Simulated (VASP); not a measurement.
# Nb2Pd (Fmmm) in VASP: further runs

The runs below take Nb2Pd through single point, with LDA.

All numbers are computed with VASP 6.6.1; they aren't measurements. Logs are shortened: lines on timing, memory, paths and dates and some standing lists are left out, and cuts for length are marked.

### 1 The cell of the first run

Symmetry: Fmmm, No. 69, orthorhombic system. Conventional cell: a = 3.668 Å, b = 4.329 Å, c = 13.191 Å, α = 90.00°, β = 90.00°, γ = 90.00°. Nb (site symmetry mm2) has 4 Pd at 2.82 to 3.04 Å and 10 Nb at 2.84 to 3.67 Å within 3.7 Å. Pd (site symmetry mmm) has 8 Nb at 2.82 to 3.04 Å and 6 Pd at 2.84 to 3.67 Å within 3.7 Å.

### 2 Single point, LDA

INCAR

```
SYSTEM = Nb2Pd
ALGO = Normal ; EDIFF = 1E-6
ENCUT = 520 ; ISIF = 2
ISMEAR = -1 ; LASPH = .TRUE.
LCHARG = .FALSE. ; LREAL = .FALSE.
LWAVE = .FALSE. ; NBANDS = 25
NELM = 100 ; PREC = Accurate
SIGMA = 0.1
```

KPOINTS

```
k-points
0
G
  11 11 11
  0 0 0
```

POSCAR

```
Nb2Pd
1.0
    0.0000000000      2.1642900621      6.5955288140
    1.8341606889      0.0000000000      6.5955288140
    1.8341606889      2.1642900621      0.0000000000
Nb Pd
2 1
Direct
    0.3376730000      0.3376730000      0.6623270000
    0.6623270000      0.6623270000      0.3376730000
    0.0000000000      0.0000000000      0.0000000000
```

Potentials or basis: VASP PAW LDA potentials, release 64 (Nb_sv, Pd).

Launch:

```
$ cat potpaw_LDA.64/Nb_sv/POTCAR potpaw_LDA.64/Pd/POTCAR > POTCAR
$ mpirun -np 1 vasp_std > vasp.out
```

OUTCAR:

```text
SYSTEM = Nb2Pd
   EDIFF = 1E-6
   ENCUT = 520
   ISIF = 2
   ISMEAR = -1
   LASPH = .TRUE.
   LREAL = .FALSE.
   NELM = 100
   PREC = Accurate

 ion  position               nearest neighbor table
   1  0.338  0.338  0.662-   3 2.82   3 2.82   2 2.95   2 2.95   3 3.04   3 3.04
   2  0.662  0.662  0.338-   3 2.82   3 2.82   1 2.95   1 2.95   3 3.04   3 3.04
   3  0.000  0.000  0.000-   2 2.82   2 2.82   1 2.82   1 2.82   1 3.04   2 3.04   2 3.04   1 3.04

  LATTYP: Found a face centered orthorhombic cell.
 ALAT       =     3.6683213778
 B/A-ratio  =     1.1799893407
 C/A-ratio  =     3.5959383787

  Lattice vectors:

 A1 = (   0.0000000000,   2.1642900621,   6.5955288140)
 A2 = (   1.8341606889,   0.0000000000,   6.5955288140)
 A3 = (   1.8341606889,   2.1642900621,   0.0000000000)

Analysis of symmetry for initial positions (statically):
=====================================================================
 Subroutine PRICEL returns:
 Original cell was already a primitive cell.

 Routine SETGRP: Setting up the symmetry group for a
 face centered orthorhombic supercell.

 Subroutine GETGRP returns: Found  8 space group operations
 (whereof  8 operations were pure point group operations)
 out of a pool of  8 trial point group operations.

The static configuration has the point symmetry D_2h.

Analysis of symmetry for dynamics (positions and initial velocities):
=====================================================================
 Subroutine PRICEL returns:
 Original cell was already a primitive cell.

 Routine SETGRP: Setting up the symmetry group for a
 face centered orthorhombic supercell.

 Subroutine GETGRP returns: Found  8 space group operations
 (whereof  8 operations were pure point group operations)
 out of a pool of  8 trial point group operations.

The dynamic configuration has the point symmetry D_2h.

 Subroutine INISYM returns: Found  8 space group operations
 (whereof  8 operations are pure point group operations),
 and found     1 'primitive' translations

----------------------------------------------------------------------------------------

                                     Primitive cell

  volume of cell :      52.3640

  direct lattice vectors                    reciprocal lattice vectors
     0.000000000  2.164290062  6.595528814    -0.272604251  0.231022638  0.075808933
     1.834160689  0.000000000  6.595528814     0.272604251 -0.231022638  0.075808933
     1.834160689  2.164290062  0.000000000     0.272604251  0.231022638 -0.075808933

  length of vectors
     6.941552550  6.845812280  2.836952045     0.365282810  0.365282810  0.365282810

  position of ions in fractional coordinates (direct lattice)
     0.337673000  0.337673000  0.662327000
     0.662327000  0.662327000  0.337673000
     0.000000000  0.000000000  0.000000000

  ion indices of the primitive-cell ions
   primitive index   ion index
                 1           1
                 2           2
                 3           3

----------------------------------------------------------------------------------------

 KPOINTS: k-points

Automatic generation of k-mesh.
 Grid dimensions read from file:
 generate k-points for:   11   11   11

 Generating k-lattice:

  Cartesian coordinates                     Fractional coordinates (reciprocal lattice)
    -0.024782205  0.021002058  0.006891721     0.090909091  0.000000000  0.000000000
     0.024782205 -0.021002058  0.006891721     0.000000000  0.090909091  0.000000000
     0.024782205  0.021002058 -0.006891721     0.000000000  0.000000000  0.090909091

  Length of vectors
     0.033207528  0.033207528  0.033207528

  Shift w.r.t. Gamma in fractional coordinates (k-lattice)
     0.000000000  0.000000000  0.000000000

 Subroutine IBZKPT returns following result:
 ===========================================

 Found    216 irreducible k-points:

 Following reciprocal coordinates:
            Coordinates               Weight
  0.000000  0.000000  0.000000      1.000000
  0.090909  0.000000  0.000000      8.000000
  0.181818 -0.000000 -0.000000      8.000000
  0.272727  0.000000  0.000000      8.000000
  0.363636  0.000000  0.000000      8.000000
  0.454545  0.000000  0.000000      8.000000
[... 16 lines left out ...]
 -0.272727  0.181818  0.000000      8.000000
 -0.181818  0.181818  0.000000      4.000000
 [... further k-points ...]
   k-points           NKPTS =    216   k-points in BZ     NKDIM =    216   number of bands    NBANDS=     25
   number of dos      NEDOS =    301   number of ions     NIONS =      3
   total plane-waves  NPLWV =  69984
   dimension x,y,z NGX =    54 NGY =   54 NGZ =   24
   dimension x,y,z NGXF=   108 NGYF=  108 NGZF=   48
   ions per type =               2   1
   NGX,Y,Z   is equivalent  to a cutoff of  12.93, 13.11, 14.06 a.u.
   NGXF,Y,Z  is equivalent  to a cutoff of  25.87, 26.23, 28.13 a.u.
 SYSTEM =  Nb2Pd
   PREC   = accura    normal or accurate (medium, high low for compatibility)
   ISTART =      0    job   : 0-new  1-cont  2-samecut
   ICHARG =      2    charge: 1-file 2-atom 10-const
   ISPIN  =      1    spin polarized calculation?
   LNONCOLLINEAR =      F non collinear calculations
   LSORBIT =      F    spin-orbit coupling
   LASPH  =      T    aspherical Exc in radial PAW
   ENCUT  =  520.0 eV  38.22 Ry    6.18 a.u.  12.91 12.73  5.27*2*pi/ulx,y,z
   NELM   =    100;   NELMIN=  2; NELMDL= -5     # of ELM steps
   EDIFF  = 0.1E-05   stopping-criterion for ELM
   LREAL  =      F    real-space projection
   EDIFFG = 0.1E-04   stopping-criterion for IOM
   NSW    =      0    number of steps for IOM
   IBRION =     -1    ionic relax: 0-MD 1-quasi-New 2-CG
   NFREE  =      0    steps in history (QN), initial steepest desc. (CG)
   ISIF   =      2    stress and relaxation
   ISYM   =      2    0-nonsym 1-usesym 2-fastsym
   POTIM  = 0.5000    time-step for ionic-motion
   TEBEG  =    0.0;   TEEND  =   0.0 temperature during run
   PSTRESS=    0.0 pullay stress
   NELECT =      36.0000    total number of electrons
   NUPDOWN=      -1.0000    fix difference up-down
   EMIN   =  10.00;   EMAX   =-10.00  energy-range for DOS
   EFERMI =   0.00;   METHOD = LEGACY
   ISMEAR =    -1;   SIGMA  =   0.10  broadening in eV -4-tet -1-fermi 0-gaus
   EFERMI_NEDOS =   21; number of points for ismear=-14 and -15
   IALGO  =     38    algorithm
   IMIX   =      4    mixing-type and parameters
     AMIX     =   0.40;   BMIX     =  1.00
     AMIX_MAG =   1.60;   BMIX_MAG =  1.00
  volume/ion in A,a.u.               =      17.45       117.79
  Fermi-wavevector in a.u.,A,eV,Ry     =   1.444879  2.730426 28.404551  2.087676
  Thomas-Fermi vector in A             =   2.563124
   LORBIT       =      0    0 simple, 1 ext, 2 COOP (PROOUT), +10 PAW based schemes
   GGA     = CA    functional components
   LHFCALC =     F    Hartree Fock is set to
   AEXX    =    0.0000 exact exchange contribution
   IVDW    =     0    specifies the selected vdW correction
   LEPSILON=     F    determine dielectric tensor
   LRPA    =     F    only Hartree local field effects (RPA)
 non-spin polarized calculation
  energy-cutoff  :      520.00
  volume of cell :       52.36
 maximum number of plane-waves:      1421
 NGX is ok and might be reduce to    54

 number of electron      36.0000000 magnetization

 Free energy of the ion-electron system (eV)
  ---------------------------------------------------
  ext. energy  EPLUGINS =         0.00000000
  ---------------------------------------------------
  free energy    TOTEN  =       -29.59494409 eV

  energy without entropy =      -29.52170531  energy(sigma->0) =      -29.55832470

 E-fermi :  10.4676     XC(G=0): -12.7819

 val. band max:       10.4664420121   @ k =   0.2727  -0.0909   0.1818
 cond. band min:      10.4739448197   @ k =   0.3636   0.0000   0.1818
 fundamental gap:      0.0075028076
 Fermi energy:        10.4676368920

 k-point     1 :       0.0000    0.0000    0.0000
  band No.  band energies     occupation
      1     -43.9883      2.00000
      2     -43.8829      2.00000
      3     -20.4820      2.00000
      4     -19.9046      2.00000
      5     -19.7663      2.00000
      6     -19.5797      2.00000
[... 17 lines left out ...]
     24      14.0671      0.00000
     25      14.4074      0.00000

 k-point     2 :       0.0909    0.0000    0.0000
  band No.  band energies     occupation
      1     -43.9769      2.00000
      2     -43.8756      2.00000
      3     -20.4646      2.00000
      4     -19.9342      2.00000
      5     -19.7809      2.00000
      6     -19.6345      2.00000
[... 17 lines left out ...]
     24      14.3511      0.00000
     25      14.3652      0.00000

 k-point     3 :       0.1818   -0.0000   -0.0000
  band No.  band energies     occupation
      1     -43.9454      2.00000
      2     -43.8564      2.00000
      3     -20.4218      2.00000
      4     -20.0666      2.00000
      5     -19.8356      2.00000
      6     -19.8275      2.00000
[... 17 lines left out ...]
     24      14.1569      0.00000
     25      14.5444      0.00000

 k-point     4 :       0.2727    0.0000    0.0000
  band No.  band energies     occupation
      1     -43.9023      2.00000
      2     -43.8328      2.00000
      3     -20.4030      2.00000
      4     -20.3025      2.00000
      5     -20.0605      2.00000
      6     -19.8710      2.00000
[... 17 lines left out ...]
     24      14.1735      0.00000
     25      14.4668      0.00000

 k-point     5 :       0.3636    0.0000    0.0000
  band No.  band energies     occupation
      1     -43.8588      2.00000
      2     -43.8145      2.00000
      3     -20.5291      2.00000
      4     -20.5212      2.00000
      5     -20.1095      2.00000
      6     -19.9168      2.00000
[... 17 lines left out ...]
     24      14.2497      0.00000
     25      14.7684      0.00000

 k-point     6 :       0.4545    0.0000    0.0000
  band No.  band energies     occupation
      1     -43.8257      2.00000
      2     -43.8106      2.00000
      3     -20.6590      2.00000
      4     -20.6500      2.00000
      5     -20.0472      2.00000
      6     -19.9758      2.00000
[... 17 lines left out ...]
     24      14.0811      0.00000
     25      15.5196      0.00000
[... 393 lines left out ...]
 k-point    21 :      -0.4545    0.1818    0.0000
  band No.  band energies     occupation
      1     -43.8587      2.00000
      2     -43.8146      2.00000
      3     -20.5323      2.00000
      4     -20.5207      2.00000
      5     -20.1060      2.00000
      6     -19.9178      2.00000
[... 17 lines left out ...]
     24      13.9805      0.00000
     25      14.4007      0.00000

 k-point    22 :      -0.3636    0.1818   -0.0000
  band No.  band energies     occupation
      1     -43.8258      2.00000
      2     -43.8105      2.00000
      3     -20.6612      2.00000
      4     -20.6486      2.00000
      5     -20.0459      2.00000
      6     -19.9763      2.00000
[... 17 lines left out ...]
     24      13.9888      0.00000
     25      15.3510      0.00000

 k-point    23 :      -0.2727    0.1818    0.0000
  band No.  band energies     occupation
      1     -43.8257      2.00000
      2     -43.8106      2.00000
      3     -20.6564      2.00000
      4     -20.6520      2.00000
      5     -20.0482      2.00000
      6     -19.9754      2.00000
[... 17 lines left out ...]
     24      14.1822      0.00000
     25      15.8768      0.00000

 k-point    24 :      -0.1818    0.1818    0.0000
  band No.  band energies     occupation
      1     -43.8588      2.00000
      2     -43.8145      2.00000
      3     -20.5273      2.00000
      4     -20.5217      2.00000
      5     -20.1114      2.00000
      6     -19.9163      2.00000
[... 17 lines left out ...]
     24      14.3697      0.00000
     25      15.6498      0.00000

 [... further k-points ...]

------------------------ aborting loop because EDIFF is reached ----------------------------------------

  FORCE on cell =-STRESS in cart. coord.  units (eV):
  Direction    XX          YY          ZZ          XY          YZ          ZX
  --------------------------------------------------------------------------------------
  -------------------------------------------------------------------------------------
  Total       -4.9472454     -4.8622385     -4.9884303     -0.0000000      0.0000000      0.0000000
  in kB     -151.3706149   -148.7696621   -152.6307469     -0.0000000      0.0000000      0.0000000
  external PRESSURE =    -150.9236747 kB  Pullay stress =       0.0000000 kB

 VOLUME and BASIS-vectors are now :
 -----------------------------------------------------------------------------
  energy-cutoff  :      520.00
  volume of cell :       52.36
      direct lattice vectors                 reciprocal lattice vectors
     0.000000000  2.164290062  6.595528814    -0.272604251  0.231022638  0.075808933
     1.834160689  0.000000000  6.595528814     0.272604251 -0.231022638  0.075808933
     1.834160689  2.164290062  0.000000000     0.272604251  0.231022638 -0.075808933

 POSITION                                       TOTAL-FORCE (eV/Angst)
 -----------------------------------------------------------------------------------
      1.83416      2.16429      4.45426         0.000000     -0.000000      0.028410
      1.83416      2.16429      8.73679         0.000000     -0.000000     -0.028410
      0.00000      0.00000      0.00000         0.000000      0.000000      0.000000
 -----------------------------------------------------------------------------------
    total drift:                               -0.000000      0.000000      0.000000

  FREE ENERGIE OF THE ION-ELECTRON SYSTEM (eV)
  ---------------------------------------------------
  free  energy   TOTEN  =       -29.5949440915 eV

  energy  without entropy=      -29.5217053081  energy(sigma->0) =      -29.55832470
```

Wall time 8.8 min (1 thread of Intel Xeon 8481C, shared host); peak memory 0.41 GiB.

Results:

| Quantity | Value |
| --- | --- |
| Free energy | -29.5949 eV |
| Pressure | -15.1 GPa |
| Largest force | 0.028 eV/Å |
| Band gap on the k mesh | zero (bands 18 and 19 overlap by 1.80 eV) |

Forces in eV/Å, atoms in the order of the input:
```
Nb   0.000  0.000  0.028
Nb   0.000  0.000 -0.028
Pd   0.000  0.000  0.000
```

Levels at points of the mesh, in eV from the Fermi level:
| k point | band 14 | band 15 | band 16 | band 17 | band 18 | band 19 | band 20 | band 21 | band 22 | band 23 |
| --- | --- | --- | --- | --- | --- | --- | --- | --- | --- | --- |
| (0.00, 0.00, 0.00) | -2.41 | -2.05 | -1.57 | -1.17 | -1.07 | 0.47 | 0.84 | 1.95 | 2.48 | 3.50 |

Caveat: the cell stands under tension.

[end of part 1 of 2]
